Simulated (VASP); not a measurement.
# Al12Cl in VASP: single point with PBE+D3(BJ)

Aim: the single point of Al12Cl with PBE+D3(BJ).

Program: VASP 6.6.1. These are calculated values, not measurements. Logs are shortened: lines on timing, memory, paths and dates and some standing lists are left out, and cuts for length are marked.

### 1 The cell of the first run

The cell holds a slab with vacuum, 13 atoms: a = 5.631 Å, b = 5.631 Å, c = 21.250 Å, α = 90.00°, β = 90.00°, γ = 90.00°.

### 2 Single point, PBE+D3(BJ)

Contents of INCAR:

```
SYSTEM = Al12Cl
PREC = Accurate
ENCUT = 520
EDIFF = 1E-6
ISMEAR = 0
SIGMA = 0.1
LREAL = .FALSE.
LASPH = .TRUE.
NELM = 80
ALGO = Fast
ISIF = 2
LWAVE = .FALSE.
LCHARG = .FALSE.
LDIPOL = .TRUE.
IDIPOL = 3
DIPOL = 0.5 0.5 0.305
GGA = PE
IVDW = 12
NBANDS = 34
```

Contents of KPOINTS:

```
regular mesh
0
G
  5 5 1
  0 0 0
```

Contents of POSCAR:

```
Al12Cl
1.0
    5.6314608543      0.0000000000      0.0000000000
    0.0000000000      5.6314608543      0.0000000000
    0.0000000000      0.0000000000     21.2495691137
Al Cl
12 1
Direct
    0.2500000000      0.2500000000      0.1882391110
    0.2500000000      0.7500000000      0.1882391110
    0.7500000000      0.2500000000      0.1882391110
    0.7500000000      0.7500000000      0.1882391110
    0.0000000000      0.0000000000      0.2857534285
    0.0000000000      0.5000000000      0.2857534285
    0.5000000000      0.0000000000      0.2857534285
    0.5000000000      0.5000000000      0.2857534285
    0.2500000000      0.2500000000      0.3835169113
    0.2500000000      0.7500000000      0.3835169113
    0.7500000000      0.2500000000      0.3835169113
    0.7500000000      0.7500000000      0.3835169113
    0.3333333333      0.4166666667      0.5294022224
```

Potentials or basis: VASP PAW PBE potentials, release 64 (Al, Cl).

Launch:

```
$ cat potpaw_PBE.64/Al/POTCAR potpaw_PBE.64/Cl/POTCAR > POTCAR
$ mpirun -np 1 vasp_std > vasp.out
```

OUTCAR:

```text
SYSTEM = Al12Cl
   PREC = Accurate
   ENCUT = 520
   EDIFF = 1E-6
   ISMEAR = 0
   LREAL = .FALSE.
   LASPH = .TRUE.
   NELM = 80
   ISIF = 2
   GGA = PE
   IVDW = 12
 IVDW          = 12

 ion  position               nearest neighbor table
   1  0.250  0.250  0.188-   2 2.82   3 2.82   2 2.82   3 2.82   7 2.87   8 2.87   5 2.87   6 2.87

   2  0.250  0.750  0.188-   1 2.82   4 2.82   1 2.82   4 2.82   7 2.87   8 2.87   5 2.87   6 2.87

   3  0.750  0.250  0.188-   1 2.82   4 2.82   4 2.82   1 2.82   7 2.87   8 2.87   5 2.87   6 2.87

   4  0.750  0.750  0.188-   2 2.82   3 2.82   3 2.82   2 2.82   7 2.87   8 2.87   5 2.87   6 2.87

   5  0.000  0.000  0.286-   6 2.82   7 2.82   6 2.82   7 2.82   1 2.87   2 2.87   3 2.87   4 2.87
                            11 2.88  12 2.88   9 2.88  10 2.88
   6  0.000  0.500  0.286-   5 2.82   8 2.82   5 2.82   8 2.82   1 2.87   2 2.87   3 2.87   4 2.87
                            11 2.88  12 2.88   9 2.88  10 2.88
   7  0.500  0.000  0.286-   5 2.82   8 2.82   8 2.82   5 2.82   1 2.87   2 2.87   3 2.87   4 2.87
                            11 2.88  12 2.88   9 2.88  10 2.88
   8  0.500  0.500  0.286-   6 2.82   7 2.82   7 2.82   6 2.82   1 2.87   2 2.87   3 2.87   4 2.87
                            11 2.88  12 2.88   9 2.88  10 2.88
   9  0.250  0.250  0.384-  10 2.82  11 2.82  10 2.82  11 2.82   5 2.88   6 2.88   7 2.88   8 2.88

  10  0.250  0.750  0.384-   9 2.82  12 2.82   9 2.82  12 2.82   5 2.88   6 2.88   7 2.88   8 2.88

  11  0.750  0.250  0.384-   9 2.82  12 2.82  12 2.82   9 2.82   5 2.88   6 2.88   7 2.88   8 2.88

  12  0.750  0.750  0.384-  10 2.82  11 2.82  11 2.82  10 2.82   5 2.88   6 2.88   7 2.88   8 2.88

  13  0.333  0.417  0.529-

  LATTYP: Found a simple tetragonal cell.
 ALAT       =     5.6314608543
 C/A-ratio  =     3.7733671002

  Lattice vectors:

 A1 = (   5.6314608543,   0.0000000000,   0.0000000000)
 A2 = (   0.0000000000,   5.6314608543,   0.0000000000)
 A3 = (   0.0000000000,   0.0000000000,  21.2495691137)

Analysis of symmetry for initial positions (statically):
=====================================================================
 Subroutine PRICEL returns:
 Original cell was already a primitive cell.

 Routine SETGRP: Setting up the symmetry group for a
 simple tetragonal supercell.

 Subroutine GETGRP returns: Found  1 space group operations
 (whereof  1 operations were pure point group operations)
 out of a pool of 16 trial point group operations.

The static configuration has the point symmetry C_1 .

Analysis of symmetry for dynamics (positions and initial velocities):
=====================================================================
 Subroutine PRICEL returns:
 Original cell was already a primitive cell.

 Routine SETGRP: Setting up the symmetry group for a
 simple tetragonal supercell.

 Subroutine GETGRP returns: Found  1 space group operations
 (whereof  1 operations were pure point group operations)
 out of a pool of 16 trial point group operations.

The dynamic configuration has the point symmetry C_1 .

 Subroutine INISYM returns: Found  1 space group operations
 (whereof  1 operations are pure point group operations),
 and found     1 'primitive' translations

----------------------------------------------------------------------------------------

                                     Primitive cell

  volume of cell :     673.8951

  direct lattice vectors                    reciprocal lattice vectors
     5.631460854  0.000000000  0.000000000     0.177573817  0.000000000  0.000000000
     0.000000000  5.631460854  0.000000000     0.000000000  0.177573817  0.000000000
     0.000000000  0.000000000 21.249569114     0.000000000  0.000000000  0.047059778

  length of vectors
     5.631460854  5.631460854 21.249569114     0.177573817  0.177573817  0.047059778

  position of ions in fractional coordinates (direct lattice)
     0.250000000  0.250000000  0.188239111
     0.250000000  0.750000000  0.188239111
     0.750000000  0.250000000  0.188239111
     0.750000000  0.750000000  0.188239111
     0.000000000  0.000000000  0.285753429
     0.000000000  0.500000000  0.285753429
     0.500000000  0.000000000  0.285753429
     0.500000000  0.500000000  0.285753429
     0.250000000  0.250000000  0.383516911
     0.250000000  0.750000000  0.383516911
     0.750000000  0.250000000  0.383516911
     0.750000000  0.750000000  0.383516911
     0.333333333  0.416666667  0.529402222

  ion indices of the primitive-cell ions
   primitive index   ion index
                 1           1
                 2           2
                 3           3
                 4           4
                 5           5
                 6           6
                 7           7
                 8           8
                 9           9
                10          10
                11          11
                12          12
                13          13

----------------------------------------------------------------------------------------

 KPOINTS: regular mesh

Automatic generation of k-mesh.
 Grid dimensions read from file:
 generate k-points for:    5    5    1

 Generating k-lattice:

  Cartesian coordinates                     Fractional coordinates (reciprocal lattice)
     0.035514763  0.000000000  0.000000000     0.200000000  0.000000000  0.000000000
     0.000000000  0.035514763  0.000000000     0.000000000  0.200000000  0.000000000
     0.000000000  0.000000000  0.047059778     0.000000000  0.000000000  1.000000000

  Length of vectors
     0.035514763  0.035514763  0.047059778

  Shift w.r.t. Gamma in fractional coordinates (k-lattice)
     0.000000000  0.000000000  0.000000000

 Subroutine IBZKPT returns following result:
 ===========================================

 Found     13 irreducible k-points:

 Following reciprocal coordinates:
            Coordinates               Weight
  0.000000  0.000000  0.000000      1.000000
  0.200000  0.000000  0.000000      2.000000
  0.000000  0.200000  0.000000      2.000000
  0.400000  0.000000  0.000000      2.000000
  0.000000  0.400000  0.000000      2.000000
  0.200000  0.200000  0.000000      2.000000
 -0.200000  0.200000  0.000000      2.000000
  0.400000  0.200000  0.000000      2.000000
 -0.200000  0.400000  0.000000      2.000000
 -0.400000  0.200000  0.000000      2.000000
  0.200000  0.400000  0.000000      2.000000
  0.400000  0.400000  0.000000      2.000000
 -0.400000  0.400000  0.000000      2.000000
   k-points           NKPTS =     13   k-points in BZ     NKDIM =     13   number of bands    NBANDS=     34
   number of dos      NEDOS =    301   number of ions     NIONS =     13
   total plane-waves  NPLWV = 282240
   dimension x,y,z NGX =    42 NGY =   42 NGZ =  160
   dimension x,y,z NGXF=    84 NGYF=   84 NGZF=  320
   ions per type =              12   1
   NGX,Y,Z   is equivalent  to a cutoff of  12.40, 12.40, 12.52 a.u.
   NGXF,Y,Z  is equivalent  to a cutoff of  24.80, 24.80, 25.04 a.u.
 SYSTEM =  Al12Cl
   PREC   = accura    normal or accurate (medium, high low for compatibility)
   ISTART =      0    job   : 0-new  1-cont  2-samecut
   ICHARG =      2    charge: 1-file 2-atom 10-const
   ISPIN  =      1    spin polarized calculation?
   LNONCOLLINEAR =      F non collinear calculations
   LSORBIT =      F    spin-orbit coupling
   LASPH  =      T    aspherical Exc in radial PAW
   ENCUT  =  520.0 eV  38.22 Ry    6.18 a.u.  10.47 10.47 39.51*2*pi/ulx,y,z
   NELM   =     80;   NELMIN=  2; NELMDL= -5     # of ELM steps
   EDIFF  = 0.1E-05   stopping-criterion for ELM
   LREAL  =      F    real-space projection
   EDIFFG = 0.1E-04   stopping-criterion for IOM
   NSW    =      0    number of steps for IOM
   IBRION =     -1    ionic relax: 0-MD 1-quasi-New 2-CG
   NFREE  =      0    steps in history (QN), initial steepest desc. (CG)
   ISIF   =      2    stress and relaxation
   ISYM   =      2    0-nonsym 1-usesym 2-fastsym
   POTIM  = 0.5000    time-step for ionic-motion
   TEBEG  =    0.0;   TEEND  =   0.0 temperature during run
   PSTRESS=    0.0 pullay stress
   NELECT =      43.0000    total number of electrons
   NUPDOWN=      -1.0000    fix difference up-down
   EMIN   =  10.00;   EMAX   =-10.00  energy-range for DOS
   EFERMI =   0.00;   METHOD = LEGACY
   ISMEAR =     0;   SIGMA  =   0.10  broadening in eV -4-tet -1-fermi 0-gaus
   EFERMI_NEDOS =   21; number of points for ismear=-14 and -15
   IALGO  =     68    algorithm
   IMIX   =      4    mixing-type and parameters
     AMIX     =   0.40;   BMIX     =  1.00
     AMIX_MAG =   1.60;   BMIX_MAG =  1.00
  volume/ion in A,a.u.               =      51.84       349.82
  Fermi-wavevector in a.u.,A,eV,Ry     =   0.654184  1.236229  5.822713  0.427957
  Thomas-Fermi vector in A             =   1.724662
   LORBIT       =      0    0 simple, 1 ext, 2 COOP (PROOUT), +10 PAW based schemes
   GGA     = PE    functional components
   LHFCALC =     F    Hartree Fock is set to
   AEXX    =    0.0000 exact exchange contribution
   IVDW    =    12    specifies the selected vdW correction
   LEPSILON=     F    determine dielectric tensor
   LRPA    =     F    only Hartree local field effects (RPA)
 non-spin polarized calculation
 RMM-DIIS sequential band-by-band and
 Gauss-broadening in eV      SIGMA  =   0.10
  energy-cutoff  :      520.00
  volume of cell :      673.90
 maximum number of plane-waves:     18227
 NGX is ok and might be reduce to    42

 number of electron      43.0000001 magnetization

 dipolmoment           0.000000      0.000000      0.550152 electrons x Angstroem

 Free energy of the ion-electron system (eV)
  ---------------------------------------------------
  ext. energy  EPLUGINS =         0.00000000
  ---------------------------------------------------
  free energy    TOTEN  =       -43.42243291 eV

  energy without entropy =      -43.40016156  energy(sigma->0) =      -43.41129723

 E-fermi :  -1.4418     XC(G=0):  -4.3325

 val. band max:       -1.4533214575   @ k =   0.4000   0.0000   0.0000
 cond. band min:      -1.4345575558   @ k =   0.0000   0.0000   0.0000
 fundamental gap:      0.0187639017
 Fermi energy:        -1.4417746539

 k-point     1 :       0.0000    0.0000    0.0000
  band No.  band energies     occupation
      1     -13.9681      2.00000
      2     -11.7670      2.00000
      3      -9.6173      2.00000
      4      -7.2581      2.00000
      5      -7.2530      2.00000
      6      -7.1340      2.00000
[... 25 lines left out ...]
     32       1.6344      0.00000
     33       1.6448      0.00000

 k-point     2 :       0.2000    0.0000    0.0000
  band No.  band energies     occupation
      1     -13.9672      2.00000
      2     -11.5813      2.00000
      3      -9.4339      2.00000
      4      -8.8246      2.00000
      5      -7.0771      2.00000
      6      -6.9532      2.00000
[... 25 lines left out ...]
     32       1.3999      0.00000
     33       1.5663      0.00000
[... 358 lines left out ...]
     32       1.6410      0.00000
     33       1.7268      0.00000

 k-point    13 :      -0.4000    0.4000    0.0000
  band No.  band energies     occupation
      1     -13.9636      2.00000
      2     -10.2881      2.00000
      3      -9.3729      2.00000
      4      -9.3703      2.00000
      5      -8.4616      2.00000
      6      -8.1560      2.00000
[... 25 lines left out ...]
     32       1.6418      0.00000
     33       1.7263      0.00000
 [bands above 33 left out]

------------------------ aborting loop because EDIFF is reached ----------------------------------------

 vacuum level on the upper side and lower side of the slab       (xc-potential included)         1.385        -1.668

 Edisp (eV)   -2.72579

 E8    (eV) :    -1.2658

  FORCE on cell =-STRESS in cart. coord.  units (eV):
  Direction    XX          YY          ZZ          XY          YZ          ZX
  --------------------------------------------------------------------------------------
  -------------------------------------------------------------------------------------
  Total      -6.45890    -6.64073    -6.35837    -0.00518    -0.30717    -0.28499
  in kB     -15.35596   -15.78825   -15.11695    -0.01232    -0.73030    -0.67755
  external pressure =      -15.42 kB  Pullay stress =        0.00 kB

 VOLUME and BASIS-vectors are now :
 -----------------------------------------------------------------------------
  energy-cutoff  :      520.00
  volume of cell :      673.90
      direct lattice vectors                 reciprocal lattice vectors
     5.631460854  0.000000000  0.000000000     0.177573817  0.000000000  0.000000000
     0.000000000  5.631460854  0.000000000     0.000000000  0.177573817  0.000000000
     0.000000000  0.000000000 21.249569114     0.000000000  0.000000000  0.047059778

 POSITION                                       TOTAL-FORCE (eV/Angst)
 -----------------------------------------------------------------------------------
      1.40787      1.40787      4.00000         0.002886      0.019242      0.106495
      1.40787      4.22360      4.00000        -0.015083     -0.023558      0.076486
      4.22360      1.40787      4.00000        -0.006709     -0.035460      0.042274
      4.22360      4.22360      4.00000         0.013308      0.034987     -0.034600
      0.00000      0.00000      6.07214        -0.040448     -0.014790     -0.028439
      0.00000      2.81573      6.07214         0.010395      0.018059      0.032777
      2.81573      0.00000      6.07214         0.040768      0.002940      0.001225
      2.81573      2.81573      6.07214        -0.000531      0.006045      0.077113
      1.40787      1.40787      8.14957         0.040747      0.081633      0.854062
      1.40787      4.22360      8.14957        -0.007840     -0.004478      0.335973
      4.22360      1.40787      8.14957         0.021987     -0.043653      0.159515
      4.22360      4.22360      8.14957         0.033026      0.056214      0.117989
      1.87715      2.34644     11.24957        -0.092506     -0.097181     -1.740870
 -----------------------------------------------------------------------------------
    total drift:                                0.000030     -0.000016      0.000091

  FREE ENERGIE OF THE ION-ELECTRON SYSTEM (eV)
  ---------------------------------------------------
  free  energy   TOTEN  =       -46.1482228111 eV

  energy  without entropy=      -46.1259514575  energy(sigma->0) =      -46.13708713

 vacuum level on the upper side and lower side of the slab         5.981         2.859
```

Wall time 13 min (1 thread of Oxide Virtual Turin-like, shared host); peak memory 0.65 GiB.

Results:

```
Free energy                : -46.1482 eV
Largest force              : 1.746 eV/Å
Band gap on the k mesh     : zero (an odd number of electrons rules out a gap without spin polarisation)
Dispersion energy per atom : -0.210 eV
```

Forces in eV/Å, atoms in the order of the input:
```
Al   0.003  0.019  0.106
Al  -0.015 -0.024  0.076
Al  -0.007 -0.035  0.042
Al   0.013  0.035 -0.035
Al  -0.040 -0.015 -0.028
Al   0.010  0.018  0.033
Al   0.041  0.003  0.001
Al  -0.001  0.006  0.077
Al   0.041  0.082  0.854
Al  -0.008 -0.004  0.336
Al   0.022 -0.044  0.160
Al   0.033  0.056  0.118
Cl  -0.093 -0.097 -1.741
```

Levels at points of the mesh, in eV from the Fermi level:
```
           k point  band 20  band 21  band 22  band 23  band 24  band 25
(0.00, 0.00, 0.00)    -0.48    -0.36    -0.27     0.01     0.02     0.06
```
